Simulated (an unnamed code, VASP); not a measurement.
## Ti3Al: VASP beside the unnamed code

```
Ti Al
1.0
     3.58313    0.00000    0.00000
    -1.79156    3.10308    0.00000
     0.00000    0.00000    6.26768
Ti Al
3 1
Cartesian
  1.1614 0.0000 0.0000
  -0.5807 1.0058 0.0000
  1.2109 2.0973 0.0000
  0.0000 0.0000 3.1338
```

Alike in both runs: task relaxation of cell and atoms; functional PBE; k mesh 6 × 6 × 4; occupations gaussian, width 0.1 eV; no spin polarisation.

```csv
,VASP,unnamed code
version,VASP 6.6.1,unnamed code
potentials or method,"VASP PAW PBE potentials, release 64 (Ti_sv, Al)","scalar-relativistic, plane waves, PAW"
plane-wave cutoff (eV),600,420
valence electrons in the cell,39,39
```

The unnamed code gave:

- gap on the k mesh at the Fermi level, each at its own relaxed structure (eV): none
- relaxed volume (Å³/atom): 21.92
- relaxed length of the cell vector where the two differ most in proportion (Å): 4.476

Task: What did VASP give for the same quantities?

Result: gap on the k mesh at the Fermi level, each at its own relaxed structure (eV): none; relaxed volume (Å³/atom): 21.83; relaxed length of the cell vector where the two differ most in proportion (Å): 4.502.

A gap of «none» marks a metal or a gap that the smearing closes.

Noted on VASP's run: the volume moved by over 15 %.

How long it took:

- unnamed code: 27 s of wall time on 1 thread of an Intel Xeon Platinum 8559C (Emerald Rapids), started by `dft run input.yaml --threads 1 --pin off --max-ram 2560MiB --backend cpu --events-out ev --progress --plain --runs-dir out`.

Each run was timed once on a host shared with other jobs, which can slow it. The unnamed code's time covers its whole relaxation, of 15 steps. The unnamed code was a development build.
